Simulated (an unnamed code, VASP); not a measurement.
**Li3O2: VASP beside the unnamed code**

INCAR

```
PREC = Accurate
ENCUT = 750
EDIFF = 1E-6
ISMEAR = 0
SIGMA = 0.1
LREAL = False
LASPH = True
NELM = 200
ALGO = Normal
ISIF = 2
LWAVE = False
LCHARG = False
ISPIN = 2
MAGMOM = 0 0 0 0 0 0 1 1 1 1
LORBIT = 11
GGA = PE
NBANDS = 36
GGA_COMPAT = False
```

File KPOINTS:

```
Automatic mesh
0
Gamma
  4 4 4
```

Contents of POSCAR:

```
Li3O2
1.0
    4.9055531423      0.0000000000      0.0000000000
    0.0000000000      4.9055531423      0.0000000000
    0.0000000000      0.0000000000      4.9055531423
Li O
6 4
Direct
    0.0000000000      0.5000000000      0.5000000000
    0.0000000000      0.5000000000      0.0000000000
    0.5000000000      0.0000000000      0.5000000000
    0.0000000000      0.0000000000      0.5000000000
    0.5000000000      0.0000000000      0.0000000000
    0.5000000000      0.5000000000      0.0000000000
    0.2500000000      0.2500000000      0.2500000000
    0.2500000000      0.7500000000      0.7500000000
    0.7500000000      0.7500000000      0.2500000000
    0.7500000000      0.2500000000      0.7500000000
```

Input for the unnamed code:

```yaml
crystal:
  lattice:
    - [4.9055531423, 0.0, 0.0]
    - [0.0, 4.9055531423, 0.0]
    - [0.0, 0.0, 4.9055531423]
  atoms:
    - { symbol: Li, position: [0.0, 0.5, 0.5] }
    - { symbol: Li, position: [0.0, 0.5, 0.0] }
    - { symbol: Li, position: [0.5, 0.0, 0.5] }
    - { symbol: Li, position: [0.0, 0.0, 0.5] }
    - { symbol: Li, position: [0.5, 0.0, 0.0] }
    - { symbol: Li, position: [0.5, 0.5, 0.0] }
    - { symbol: O, position: [0.25, 0.25, 0.25], spin: 1.0 }
    - { symbol: O, position: [0.25, 0.75, 0.75], spin: 1.0 }
    - { symbol: O, position: [0.75, 0.75, 0.25], spin: 1.0 }
    - { symbol: O, position: [0.75, 0.25, 0.75], spin: 1.0 }
basis:
  ecutwfc: 420
kpoints:
  mp_grid: { grid: [4, 4, 4] }
hamiltonian:
  xc: pbe
scf:
  occupations: { method: gaussian, width: 0.1 }
  lower_state_search: "off"
output:
  forces: true
  stress: true
  eigenvalues: true
  populations: true
magnetization:
  spin_polarized: true
```

Alike in both runs: task single point; functional PBE; k mesh 4 × 4 × 4; occupations gaussian, width 0.1 eV; collinear spin.

```csv
,VASP,unnamed code
version,VASP 6.6.1,unnamed code
potentials or method,"VASP PAW PBE potentials, release 64 (Li_sv, O)","scalar-relativistic, plane waves, PAW"
plane-wave cutoff (eV),750,420
valence electrons in the cell,42,42
```

```csv
,VASP,unnamed code,unnamed code less VASP
gap on the k mesh at the Fermi level (eV),none,none,-
pressure (GPa),-9.5,-9.2,+0.30
net moment per atom (μB),0.20,0.20,0.000
size of the moment on the site where the two differ most (μB),0.41,0.46,+0.047
```

Site moments also hang on the region over which each program counts them. A gap of «none» marks a metal or a gap that the smearing closes.

Cost of the runs:

|  | VASP | unnamed code |
| --- | --- | --- |
| wall time | not given | 8.8 s |
| run on | 1 core | 1 thread |
| processor | virtual AMD Turin | Arm Neoverse V2 |
| launch command | `mpirun -np 1 vasp_std > vasp.out` | `dft run input.yaml --threads 1 --pin off --max-ram 2560MiB --backend cpu --events-out ev --progress --plain --runs-dir out` |

Each time is that of a single run on a host shared with other jobs, which can slow it. A time includes anything else that the run computed. The unnamed code was a development build. These times show the scale of the cost.
